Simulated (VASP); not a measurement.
ZnSn2N2, 10 atoms in the cell. The typed cell holds 10 atoms: a = 5.888 Å, b = 6.232 Å, c = 6.401 Å, α = 118.95°, β = 117.25°, γ = 90.06°. 

* Program: VASP 6.6.1
* Task: single point
* Functional: PBE
* Potentials or basis: VASP PAW PBE potentials, release 64 (Zn, Sn_d, N)
* Cutoff: 520 eV
* k mesh: 4 × 4 × 4
* Occupations: gaussian, width 0.2 eV
* Spin: no spin polarisation
* Dipole correction: no
* Further INCAR settings: ALGO = Normal; EDIFF = 1e-06; NBANDS = 61

Potentials or basis: VASP PAW PBE potentials, release 64 (Zn, Sn_d, N).

Command:

```console
$ cat potpaw_PBE.64/Zn/POTCAR potpaw_PBE.64/Sn_d/POTCAR potpaw_PBE.64/N/POTCAR > POTCAR
$ mpirun -np 1 vasp_std > vasp.out
```

Hardware: 1 thread of Intel Xeon 8259CL, on a shared host.

**Question.** How long does it take, and how much memory?

**Answer.** Wall time 17 min on 1 thread of Intel Xeon 8259CL (shared host), peak memory 0.52 GiB. Counts: scf iterations 15, k points 36.
